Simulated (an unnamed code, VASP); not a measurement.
**One calculation of SnTe, two programs**

```
CELL_PARAMETERS angstrom
0.00000 3.23278 3.23278
3.23278 0.00000 3.23278
3.23278 3.23278 0.00000
ATOMIC_POSITIONS crystal
Sn 0.00287 0.99713 0.99713
Te 0.49733 0.50267 0.50267
```

Change from the starting cell: mode 1 frozen in at -0.018 Å, equal normal strain along x, y and z +0.0083.

Alike in both runs: task single point; functional PBE; k mesh 10 × 10 × 10; occupations gaussian, width 0.03 eV; no spin polarisation.

|  | VASP | unnamed code |
| --- | --- | --- |
| version | VASP 6.6.1 | unnamed code |
| potentials or method | VASP PAW PBE potentials, release 64 (Sn_d, Te) | scalar-relativistic, plane waves, PAW |
| plane-wave cutoff (eV) | 520 | 420 |
| valence electrons in the cell | 20 | 30 |

VASP gave:

| Item | Value |
| --- | --- |
| gap on the k mesh at the Fermi level (eV) | 0.15 |
| least direct gap on the mesh (eV) | 0.15 |
| pressure (GPa) | -1.0 |
| rms of the force components (eV/Å) | 0.010 |

Task: Which values does the unnamed code return?

Result: gap on the k mesh at the Fermi level (eV): 0.15; least direct gap on the mesh (eV): 0.15; pressure (GPa): -1.0; rms of the force components (eV/Å): 0.011.

Atom by atom the forces differ by 0.001 eV/Å (rms over components). VASP's potentials hold 20 valence electrons a cell and the unnamed code's 30, so a difference there can come from the potentials and not from the codes.

Spin-orbit coupling is off throughout.

How long it took:

|  | VASP | unnamed code |
| --- | --- | --- |
| wall time | not given | 14 s |
| run on | 1 core | 1 thread |
| processor | Intel Xeon 6975P-C (Granite Rapids) | Arm Neoverse V1 |
| launch command | `mpirun -np 1 vasp_std > vasp.out` | `dft run input.yaml --threads 1 --pin off --max-ram 2048MiB --backend cpu --events-out ev --progress --plain --runs-dir out` |

Each run was timed once on a shared host, so it is rough. A time includes anything else that the run computed. The unnamed code was a development build.
